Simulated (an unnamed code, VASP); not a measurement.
## One calculation of Rh, two programs

```xyz
2
Lattice="2.6047 0.0000 0.0000 -1.3023 2.2557 0.0000 0.0000 0.0000 4.6130" Properties=species:S:1:pos:R:3 pbc="T T T"
Rh    1.3023    0.7519    3.4598
Rh    0.0000    1.5038    1.1533
```

Alike in both runs: task single point; functional PBEsol; k mesh 30 × 30 × 16; occupations gaussian, width 0.15 eV; no spin polarisation.

```csv
,VASP,unnamed code
version,VASP 6.6.1,unnamed code
potentials or method,"VASP PAW PBE potentials, release 64 (Rh_pv)","scalar-relativistic, plane waves, PAW"
plane-wave cutoff (eV),520,420
valence electrons in the cell,30,34
```

```csv
,VASP,unnamed code,unnamed code less VASP
gap on the k mesh at the Fermi level (eV),none,none,-
pressure (GPa),2.5,2.5,+0.06
"traceless stress, the component that is largest in VASP (GPa)",-18.81,-18.82,-0.005
```

VASP's potentials were made for PBE, not for PBEsol. A gap of «none» marks a metal or a gap that the smearing closes. VASP's potentials hold 30 valence electrons a cell and the unnamed code's 34, so a difference there can come from the potentials and not from the codes.

Cost of the runs:

|  | VASP | unnamed code |
| --- | --- | --- |
| wall time | not given | 5.2 s |
| run on | 1 core | 1 thread |
| processor | Intel Xeon 6975P-C (Granite Rapids) | AMD EPYC 9R45 (Zen 5) |
| launch command | `mpirun -np 1 vasp_std > vasp.out` | `dft run input.yaml --threads 1 --pin off --max-ram 2560MiB --backend cpu --events-out ev --progress --plain --runs-dir out` |

Each time is that of a single run on a shared host, so it is rough. A time includes anything else that the run computed. The unnamed code was a development build.
